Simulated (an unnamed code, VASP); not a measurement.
## One calculation of BiP2, two programs

```
Bi P
1.0
     2.23994    1.29323    4.72687
    -2.23994    1.29323    4.72687
     0.00000   -2.58646    4.72687
Bi P
1 2
Direct
  0.00000 0.00000 0.00000
  0.42597 0.42597 0.42597
  0.57403 0.57403 0.57403
```

Alike in both runs: functional PBE; k mesh 6 × 6 × 6; occupations gaussian, width 0.1 eV; no spin polarisation.

The unnamed code relaxed the structure, and its values are those at the end. VASP's run is a single point on that final structure, the one shown.

|  | VASP | unnamed code |
| --- | --- | --- |
| version | VASP 6.6.1 | unnamed code |
| potentials or method | VASP PAW PBE potentials, release 64 (Bi_d, P) | scalar-relativistic, plane waves, PAW |
| plane-wave cutoff (eV) | 520 | 420 |
| valence electrons in the cell | 25 | 25 |

|  | VASP | unnamed code | unnamed code less VASP |
| --- | --- | --- | --- |
| gap on the k mesh at the Fermi level (eV) | none | none | - |
| pressure (GPa) | 0.0 | 0.1 | +0.11 |
| rms of the force components (eV/Å) | 0.031 | 0.006 | -0.0257 |

A gap of «none» marks a metal or a gap that the smearing closes. With one functional, cell and mesh, what is left measures potentials, basis and numerics.

Spin-orbit coupling is off throughout.

How long it took:

|  | unnamed code | VASP |
| --- | --- | --- |
| wall time | 73 s | not given |
| run on | 1 thread | 1 core |
| processor | Intel Xeon Platinum 8259CL (Skylake/Cascade Lake) | virtual AMD Turin |
| launch command | `dft run input.yaml --threads 1 --pin off --max-ram 2560MiB --backend cpu --events-out ev --progress --plain --runs-dir out` | `mpirun -np 1 vasp_std > vasp.out` |

Each run was timed once on a shared host, so it is rough. The unnamed code's time covers its whole relaxation, of 11 steps. The unnamed code was a development build.
